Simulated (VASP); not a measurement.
# B9HN10 in VASP: a series of runs, part 2 of 2

VASP 6.6.1. Earlier steps stand in the parts before.

## (4) Single point, PBEsol

File INCAR:

```
ALGO = Normal
EDIFF = 1E-6
ENCUT = 520
GGA = PS
GGA_COMPAT = False
ISIF = 2
ISMEAR = 0
LASPH = True
LCHARG = True
LELF = True
LREAL = False
LVHAR = True
LWAVE = False
NBANDS = 55
NELM = 120
NELMDL = -8
PREC = Accurate
SIGMA = 0.05
```

File KPOINTS:

```
k-points
0
Gamma
  1 1 1
```

File POSCAR:

```
B9HN10
1.0
    7.5300000000      0.0000000000      0.0000000000
   -3.7650000000      6.5211710000      0.0000000000
    0.0000000000      0.0000000000     13.0000000000
B N H
9 10 1
Direct
    0.0077364466      0.0036516448      0.0745046154
    0.0138987965      0.3353540338      0.0677484615
    0.0134754750      0.6786290376      0.0755893846
    0.3418432509      0.0047305921      0.0737397692
    0.3429508724      0.3376103770      0.0712120769
    0.3420422016      0.6711014019      0.0612712308
    0.6714272869      0.0032750253      0.0757606923
    0.6671231914      0.3327454532      0.1095296154
    0.6722579263      0.6681413507      0.0784335385
    0.2284677893      0.1144444763      0.0745603077
    0.2316457022      0.4481753354      0.0554332308
    0.2307894818      0.7827120313      0.0623693846
    0.5596128415      0.1104591491      0.0847583077
    0.5598762245      0.4488331927      0.0866183077
    0.5624725431      0.7808999335      0.0680818462
    0.8960370677      0.1154568712      0.0744534615
    0.9082638777      0.4532472772      0.0867750000
    0.8962589483      0.7811678301      0.0786856923
    0.8192509414      0.4085223344      0.1963402308
    0.8461149724      0.2924732383      0.2191352308
```

Launch:

```console
cat potpaw_PBE.64/B/POTCAR potpaw_PBE.64/N/POTCAR potpaw_PBE.64/H/POTCAR > POTCAR
mpirun -np 1 vasp_gam > vasp.out
```

Wall time 72 s (1 thread of Intel Xeon 6975P-C (Granite Rapids), shared host); peak memory 0.68 GiB.

Results (log left out):

```yaml
Free_energy: -173.0511 eV
Largest_force: 0.320 eV/Å
```

Forces on the atoms (eV/Å):
```
B    0.002  0.000 -0.065
B    0.000 -0.007  0.066
B    0.034  0.030 -0.084
B    0.008 -0.008 -0.065
B   -0.009 -0.010 -0.026
B   -0.005 -0.009 -0.039
B    0.035  0.006 -0.035
B   -0.019 -0.028 -0.004
B    0.029  0.009 -0.033
N   -0.002 -0.003 -0.048
N    0.006 -0.011  0.017
N    0.018 -0.003 -0.091
N    0.040  0.008 -0.031
N    0.016 -0.003 -0.018
N    0.032  0.004 -0.030
N    0.014 -0.031 -0.059
N    0.049  0.020  0.133
N   -0.013 -0.005 -0.059
N   -0.061 -0.062  0.224
H   -0.175  0.100  0.248
```

Levels at points of the mesh, in eV from the Fermi level:
| k point | band 36 | band 37 | band 38 | band 39 | band 40 | band 41 | band 42 | band 43 |
| --- | --- | --- | --- | --- | --- | --- | --- | --- |
| (0.00, 0.00, 0.00) | -2.06 | -1.46 | -0.67 | -0.29 | 3.59 | 3.87 | 4.20 | 4.87 |

Caveat: the k points lie up to 0.96 Å⁻¹ apart; the PAW data sets were made with another functional, which shifts forces and pressure a little.

## (5) Single point, PBEsol

File INCAR:

```
PREC     = Accurate       # precision mode
ENCUT    = 520            # plane-wave cutoff, eV
EDIFF    = 1E-6           # SCF threshold, eV
ISMEAR   = 0              # smearing method
SIGMA    = 0.05           # smearing width, eV
LREAL    = False          # projectors in reciprocal space
LASPH    = True           # aspherical terms in the spheres
NELM     = 120            # most SCF steps
ALGO     = Normal         # electronic algorithm
ISIF     = 2              # what is computed and relaxed
LWAVE    = False          # write WAVECAR
LCHARG   = False          # write CHGCAR
GGA      = PS             # functional
NBANDS   = 55             # bands
GGA_COMPAT= False        
NELMDL   = -8
```

File KPOINTS:

```
regular mesh
0
Gamma
  1 1 1
```

File POSCAR:

```
B9HN10
1.0
    7.5300000000      0.0000000000      0.0000000000
   -3.7650000000      6.5211710000      0.0000000000
    0.0000000000      0.0000000000     13.0000000000
B N H
9 10 1
Direct
   -0.0004642971     -0.0022791919      0.0917193077
    0.0078627156      0.3389171975      0.0509970769
   -0.0085600474      0.6531500247      0.0938153846
    0.3289327786     -0.0045918133      0.0886110000
    0.3351430088      0.3331988994      0.0747224615
    0.3320584101      0.6679027432      0.0685915385
    0.6576418830     -0.0020729406      0.0839268462
    0.6716939313      0.3369209303      0.0956727692
    0.6647103108      0.6671173015      0.0847644615
    0.2190750543      0.1103490462      0.0861453077
    0.2254862439      0.4445756751      0.0517346923
    0.2188258292      0.7724420967      0.0856194615
    0.5509119949      0.1080189432      0.0899926923
    0.5535483250      0.4463598639      0.0868745385
    0.5541210713      0.7790203631      0.0752725385
    0.8874590549      0.1192485215      0.0918006923
    0.8874712200      0.4417126924      0.0366346923
    0.8853610443      0.7776663118      0.0935068462
    0.8730142249      0.4358520885      0.1590750000
    0.8948133287      0.2400840279      0.1610997692
```

Launch:

```console
cat potpaw_PBE.64/B/POTCAR potpaw_PBE.64/N/POTCAR potpaw_PBE.64/H/POTCAR > POTCAR
mpirun -np 1 vasp_gam > vasp.out
```

Wall time 66 s (1 thread of Intel Xeon 6975P-C (Granite Rapids), shared host); peak memory 0.65 GiB.

It converged, with:

```yaml
Free_energy: -170.3899 eV
Largest_force: 0.126 eV/Å
```

Forces on the atoms (eV/Å):
```
B   -0.014  0.007  0.003
B    0.016 -0.018 -0.024
B   -0.004  0.017  0.009
B   -0.005  0.002  0.003
B   -0.001 -0.004 -0.003
B    0.004 -0.004 -0.008
B    0.013 -0.001 -0.002
B   -0.030 -0.015 -0.013
B   -0.002  0.001  0.000
N    0.002  0.004  0.000
N    0.005  0.002 -0.007
N   -0.006 -0.002  0.002
N   -0.003  0.012  0.002
N    0.006 -0.002  0.003
N    0.004 -0.001 -0.002
N    0.011 -0.013 -0.003
N   -0.018  0.004 -0.109
N    0.006 -0.005  0.003
N    0.023  0.004  0.124
H   -0.006  0.013  0.023
```

Levels at points of the mesh, in eV from the Fermi level:
```
           k point  band 37  band 38  band 39  band 40  band 41  band 42
(0.00, 0.00, 0.00)    -0.56    -0.30    -0.24     4.04     4.57     4.70
```

Caveat: the k points lie up to 0.96 Å⁻¹ apart; the PAW data sets were made with another functional, which shifts forces and pressure a little.

## (6) Overview

```tsv
cell	largest force (eV/Å)
as given, atomic positions A	0.33
as given, atomic positions B	0.48
as given, atomic positions C	0.32
as given, atomic positions D	0.13
```

Alike in all rows: task single point; level PBEsol; potentials or basis VASP PAW PBE potentials, release 64 (B, N, H); no spin polarisation; k mesh 1 × 1 × 1; cutoff (eV) 520; smearing gaussian 0.05 eV.

Caveats: all runs use coarse meshes; the PAW data sets were made with another functional, which shifts forces and pressure a little.

Absolute energies hang on the potentials; compare differences alone.
